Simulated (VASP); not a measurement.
Wanted: the native input for a VASP 6.6.1 run.

- Task: single point
- Functional: PBE
- Potentials or basis: VASP PAW PBE potentials, release 64 (Al, H)
- Cutoff: 520 eV
- k mesh: 12 × 12 × 12
- Occupations: gaussian, width 0.1 eV
- Spin: no spin polarisation
- Dipole correction: no
- Further INCAR settings: ALGO = Normal; EDIFF = 1e-06; NBANDS = 16

The structure of AlH8 lies in POSCAR:

```
AlH8
1.0
   -3.7056877798      3.7056877798      1.7287418734
    3.7056877798     -3.7056877798      1.7287418734
    3.7056877798      3.7056877798     -1.7287418734
Al H
1 8
Direct
    0.0000000000      0.0000000000      0.0000000000
    0.4024336596      0.4024336596      0.8048673192
    0.5975663404      0.5975663404      0.1951326808
    0.5975663404      0.4024336596      0.0000000000
    0.0000000000      0.5493675771      0.5493675771
    0.4506324229      0.0000000000      0.4506324229
    0.5493675771      0.0000000000      0.5493675771
    0.0000000000      0.4506324229      0.4506324229
    0.4024336596      0.5975663404      0.0000000000
```

The cell was generated, and may not be a known phase.

The input as run:

INCAR

```
ALGO     = Normal         # electronic algorithm
EDIFF    = 1E-6           # SCF threshold, eV
ENCUT    = 520            # plane-wave cutoff, eV
GGA      = PE             # functional
ISIF     = 2              # what is computed and relaxed
ISMEAR   = 0              # smearing method
LASPH    = True           # aspherical terms in the spheres
LCHARG   = True           # write CHGCAR
LELF     = True           # ELF
LREAL    = False          # projectors in reciprocal space
LVHAR    = True         
LWAVE    = False          # write WAVECAR
NBANDS   = 16             # bands
NELM     = 100            # most SCF steps
PREC     = Accurate       # precision mode
SIGMA    = 0.1            # smearing width, eV
```

KPOINTS

```
k-points
0
Gamma
  12 12 12
```

Potentials or basis: VASP PAW PBE potentials, release 64 (Al, H).

Launch:

```console
$ cat potpaw_PBE.64/Al/POTCAR potpaw_PBE.64/H/POTCAR > POTCAR
$ mpirun -np 1 vasp_std > vasp.out
```

It gave:

* Pressure: -0.2 GPa
* Largest force: 0.009 eV/Å
* Band gap on the k mesh: zero (an odd number of electrons rules out a gap without spin polarisation)

Caveat: an odd number of electrons without spin polarisation forces a metal; a magnetic or distorted state may lie lower.

Wall time 4.8 min on 1 thread of Intel(R) Xeon(R) Platinum 8559C (Emerald Rapids), on a shared host, peak memory 0.37 GiB.
